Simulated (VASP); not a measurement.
# MgF2 (pbe) (Pa-3) in VASP: further runs, part 2 of 2

VASP 6.6.1.

**3. Single point, PBE**

This run uses another cell than the first one, of 10.49 Å³/atom, 0.998 times its volume.

INCAR

```
PREC = Accurate
ENCUT = 520
EDIFF = 1E-7
ISMEAR = 0
SIGMA = 0.1
LREAL = False
LASPH = True
NELM = 100
ALGO = Normal
ISIF = 2
LWAVE = False
LCHARG = False
GGA = PE
NBANDS = 44
```

KPOINTS

```
regular mesh
0
Gamma
  4 4 4
```

POSCAR

```
MgF2
1.0
    5.0123390000      0.0000000000      0.0000000000
    0.0000000000      5.0123390000      0.0000000000
    0.0000000000      0.0000000000      5.0123390000
Mg F
4 8
Direct
    0.0000000000      0.5000000000      0.5000000000
    0.5000000000      0.5000000000      0.0000000000
    0.5000000000      0.0000000000      0.5000000000
    0.0000000000      0.0000000000      0.0000000000
    0.3399270000      0.1600730000      0.8399270000
    0.1600730000      0.8399270000      0.3399270000
    0.8399270000      0.3399270000      0.1600730000
    0.6600730000      0.6600730000      0.6600730000
    0.3399270000      0.3399270000      0.3399270000
    0.1600730000      0.6600730000      0.8399270000
    0.8399270000      0.1600730000      0.6600730000
    0.6600730000      0.8399270000      0.1600730000
```

Potentials or basis: VASP PAW PBE potentials, release 64 (Mg, F).

Command:

```console
> cat potpaw_PBE.64/Mg/POTCAR potpaw_PBE.64/F/POTCAR > POTCAR
> mpirun -np 1 vasp_std > vasp.out
```

OUTCAR:

```text
PREC = Accurate
   ENCUT = 520
   EDIFF = 1E-7
   ISMEAR = 0
   LREAL = False
   LASPH = True
   NELM = 100
   ISIF = 2
   GGA = PE

 ion  position               nearest neighbor table
   1  0.000  0.500  0.500-   7 2.05  10 2.05   8 2.05   9 2.05   6 2.05  11 2.05   2 3.54   3 3.54
                             4 3.54   2 3.54   4 3.54   3 3.54   4 3.54   4 3.54   2 3.54   3 3.54
   2  0.500  0.500  0.000-   8 2.05   9 2.05   5 2.05   7 2.05  10 2.05  12 2.05   1 3.54   3 3.54
                             4 3.54   1 3.54   3 3.54   3 3.54   4 3.54   3 3.54   1 3.54   4 3.54
   3  0.500  0.000  0.500-   5 2.05  12 2.05   8 2.05   9 2.05  11 2.05   6 2.05   1 3.54   2 3.54
                             4 3.54   2 3.54   4 3.54   1 3.54   2 3.54   2 3.54   1 3.54   4 3.54
   4  0.000  0.000  0.000-   6 2.05  11 2.05   7 2.05  10 2.05   5 2.05  12 2.05   1 3.54   2 3.54
                             3 3.54   1 3.54   3 3.54   1 3.54   2 3.54   1 3.54   2 3.54   3 3.54
   5  0.340  0.160  0.840-   3 2.05   2 2.05   4 2.05
   6  0.160  0.840  0.340-   4 2.05   3 2.05   1 2.05
   7  0.840  0.340  0.160-   1 2.05   2 2.05   4 2.05
   8  0.660  0.660  0.660-   2 2.05   1 2.05   3 2.05
   9  0.340  0.340  0.340-   2 2.05   1 2.05   3 2.05
  10  0.160  0.660  0.840-   1 2.05   2 2.05   4 2.05
  11  0.840  0.160  0.660-   4 2.05   3 2.05   1 2.05
  12  0.660  0.840  0.160-   3 2.05   2 2.05   4 2.05

  LATTYP: Found a simple cubic cell.
 ALAT       =     5.0123390000

  Lattice vectors:

 A1 = (   5.0123390000,   0.0000000000,   0.0000000000)
 A2 = (   0.0000000000,   5.0123390000,   0.0000000000)
 A3 = (   0.0000000000,   0.0000000000,   5.0123390000)

Analysis of symmetry for initial positions (statically):
=====================================================================
 Subroutine PRICEL returns:
 Original cell was already a primitive cell.

 Routine SETGRP: Setting up the symmetry group for a
 simple cubic supercell.

 Subroutine GETGRP returns: Found 24 space group operations
 (whereof  6 operations were pure point group operations)
 out of a pool of 48 trial point group operations.

The static configuration has the point symmetry S_6 .
 The point group associated with its full space group is T_h .

Analysis of symmetry for dynamics (positions and initial velocities):
=====================================================================
 Subroutine PRICEL returns:
 Original cell was already a primitive cell.

 Routine SETGRP: Setting up the symmetry group for a
 simple cubic supercell.

 Subroutine GETGRP returns: Found 24 space group operations
 (whereof  6 operations were pure point group operations)
 out of a pool of 48 trial point group operations.

The dynamic configuration has the point symmetry S_6 .
 The point group associated with its full space group is T_h .

 Subroutine INISYM returns: Found 24 space group operations
 (whereof  6 operations are pure point group operations),
 and found     1 'primitive' translations

----------------------------------------------------------------------------------------

                                     Primitive cell

  volume of cell :     125.9277

  direct lattice vectors                    reciprocal lattice vectors
[... 78 lines left out ...]
   dimension x,y,z NGX =    40 NGY =   40 NGZ =   40
   dimension x,y,z NGXF=    80 NGYF=   80 NGZF=   80
   ions per type =               4   8
   NGX,Y,Z   is equivalent  to a cutoff of  13.27, 13.27, 13.27 a.u.
   NGXF,Y,Z  is equivalent  to a cutoff of  26.53, 26.53, 26.53 a.u.
 SYSTEM =  unknown system
   PREC   = accura    normal or accurate (medium, high low for compatibility)
   ISTART =      0    job   : 0-new  1-cont  2-samecut
   ICHARG =      2    charge: 1-file 2-atom 10-const
   ISPIN  =      1    spin polarized calculation?
   LNONCOLLINEAR =      F non collinear calculations
   LSORBIT =      F    spin-orbit coupling
   LASPH  =      T    aspherical Exc in radial PAW
   ENCUT  =  520.0 eV  38.22 Ry    6.18 a.u.   9.32  9.32  9.32*2*pi/ulx,y,z
   NELM   =    100;   NELMIN=  2; NELMDL= -5     # of ELM steps
   EDIFF  = 0.1E-06   stopping-criterion for ELM
   LREAL  =      F    real-space projection
   EDIFFG = 0.1E-05   stopping-criterion for IOM
   NSW    =      0    number of steps for IOM
   IBRION =     -1    ionic relax: 0-MD 1-quasi-New 2-CG
   NFREE  =      0    steps in history (QN), initial steepest desc. (CG)
   ISIF   =      2    stress and relaxation
   ISYM   =      2    0-nonsym 1-usesym 2-fastsym
   POTIM  = 0.5000    time-step for ionic-motion
   TEBEG  =    0.0;   TEEND  =   0.0 temperature during run
   PSTRESS=    0.0 pullay stress
   NELECT =      64.0000    total number of electrons
   NUPDOWN=      -1.0000    fix difference up-down
   EMIN   =  10.00;   EMAX   =-10.00  energy-range for DOS
   EFERMI =   0.00;   METHOD = LEGACY
   ISMEAR =     0;   SIGMA  =   0.10  broadening in eV -4-tet -1-fermi 0-gaus
   EFERMI_NEDOS =   21; number of points for ismear=-14 and -15
   IALGO  =     38    algorithm
   IMIX   =      4    mixing-type and parameters
     AMIX     =   0.40;   BMIX     =  1.00
     AMIX_MAG =   1.60;   BMIX_MAG =  1.00
  volume/ion in A,a.u.               =      10.49        70.82
  Fermi-wavevector in a.u.,A,eV,Ry     =   1.306455  2.468842 23.222752  1.706824
  Thomas-Fermi vector in A             =   2.437256
   LORBIT       =      0    0 simple, 1 ext, 2 COOP (PROOUT), +10 PAW based schemes
   GGA     = PE    functional components
   LHFCALC =     F    Hartree Fock is set to
   AEXX    =    0.0000 exact exchange contribution
   IVDW    =     0    specifies the selected vdW correction
   LEPSILON=     F    determine dielectric tensor
   LRPA    =     F    only Hartree local field effects (RPA)
 non-spin polarized calculation
 Gauss-broadening in eV      SIGMA  =   0.10
  energy-cutoff  :      520.00
  volume of cell :      125.93
 maximum number of plane-waves:      3448
 NGX is ok and might be reduce to    40
   NGX = 19   NGY = 19   NGZ = 19

 number of electron      64.0000024 magnetization

 Free energy of the ion-electron system (eV)
  ---------------------------------------------------
  ext. energy  EPLUGINS =         0.00000000
  ---------------------------------------------------
  free energy    TOTEN  =       -62.26969374 eV

  energy without entropy =      -62.26969374  energy(sigma->0) =      -62.26969374

 E-fermi :  -0.2476     XC(G=0): -10.0244

 val. band max:       -0.7230361748   @ k =   0.0000   0.0000   0.0000
 cond. band min:       5.9644360653   @ k =   0.0000   0.0000   0.0000
 fundamental gap:      6.6874722401
 Fermi energy:        -0.2475966979

 k-point     1 :       0.0000    0.0000    0.0000
  band No.  band energies     occupation
      1     -21.4377      2.00000
      2     -20.7201      2.00000
      3     -20.7201      2.00000
      4     -20.7201      2.00000
      5     -20.5216      2.00000
      6     -20.5216      2.00000
[... 506 lines left out ...]
     43      15.0406      0.00000
     44      15.0406      0.00000

------------------------ aborting loop because EDIFF is reached ----------------------------------------

  FORCE on cell =-STRESS in cart. coord.  units (eV):
  Direction    XX          YY          ZZ          XY          YZ          ZX
  --------------------------------------------------------------------------------------
  -------------------------------------------------------------------------------------
  Total       -0.5646465     -0.5646465     -0.5646465     -0.0000000     -0.0000000      0.0000000
  in kB       -7.1839937     -7.1839937     -7.1839937     -0.0000000     -0.0000000      0.0000000
  external PRESSURE =      -7.1839937 kB  Pullay stress =       0.0000000 kB

 VOLUME and BASIS-vectors are now :
 -----------------------------------------------------------------------------
  energy-cutoff  :      520.00
  volume of cell :      125.93
      direct lattice vectors                 reciprocal lattice vectors
     5.012339000  0.000000000  0.000000000     0.199507655  0.000000000  0.000000000
     0.000000000  5.012339000  0.000000000     0.000000000  0.199507655  0.000000000
     0.000000000  0.000000000  5.012339000     0.000000000  0.000000000  0.199507655

 POSITION                                       TOTAL-FORCE (eV/Angst)
 -----------------------------------------------------------------------------------
      0.00000      2.50617      2.50617        -0.000000      0.000000      0.000000
      2.50617      2.50617      0.00000        -0.000000      0.000000      0.000000
      2.50617      0.00000      2.50617        -0.000000      0.000000      0.000000
      0.00000      0.00000      0.00000        -0.000000      0.000000      0.000000
      1.70383      0.80234      4.21000        -0.002019      0.002019     -0.002019
      0.80234      4.21000      1.70383         0.002019     -0.002019     -0.002019
      4.21000      1.70383      0.80234        -0.002019     -0.002019      0.002019
      3.30851      3.30851      3.30851         0.002019      0.002019      0.002019
      1.70383      1.70383      1.70383        -0.002019     -0.002019     -0.002019
      0.80234      3.30851      4.21000         0.002019      0.002019     -0.002019
      4.21000      0.80234      3.30851        -0.002019      0.002019      0.002019
      3.30851      4.21000      0.80234         0.002019     -0.002019      0.002019
 -----------------------------------------------------------------------------------
    total drift:                                0.000000      0.000000     -0.000000

  FREE ENERGIE OF THE ION-ELECTRON SYSTEM (eV)
  ---------------------------------------------------
  free  energy   TOTEN  =       -62.2696937428 eV

  energy  without entropy=      -62.2696937428  energy(sigma->0) =      -62.26969374
```

It took 51 s on 1 thread of AMD EPYC 7R13 (Zen 3), shared host; peak memory 0.22 GiB.

Results:

* Free energy: -62.2697 eV
* Pressure: -0.7 GPa
* Largest force: 0.003 eV/Å
* Band gap on the k mesh: 6.69 eV, direct

Forces in eV/Å, atoms in the order of the input:
```
Mg   0.000  0.000  0.000
Mg   0.000  0.000  0.000
Mg   0.000  0.000  0.000
Mg   0.000  0.000  0.000
F   -0.002  0.002 -0.002
F    0.002 -0.002 -0.002
F   -0.002 -0.002  0.002
F    0.002  0.002  0.002
F   -0.002 -0.002 -0.002
F    0.002  0.002 -0.002
F   -0.002  0.002  0.002
F    0.002 -0.002  0.002
```

Levels at points of the mesh, in eV from the valence-band top:
```csv
k point,band 28,band 29,band 30,band 31,band 32,band 33,band 34,band 35,band 36,band 37
"(0.00, 0.00, 0.00)",-0.81,-0.25,0.00,0.00,0.00,6.69,12.36,12.36,12.36,13.11
"(0.50, 0.00, 0.00)",-0.65,-0.28,-0.28,-0.06,-0.06,8.93,8.93,12.64,12.64,13.42
"(0.50, 0.50, 0.00)",-0.83,-0.26,-0.26,-0.26,-0.26,10.48,10.48,10.48,10.48,13.37
"(0.50, 0.50, 0.50)",-0.91,-0.47,-0.47,-0.47,-0.47,11.60,11.60,11.60,11.60,11.69
```

A hybrid or GW would open this gap; PBE tends to underestimate it.
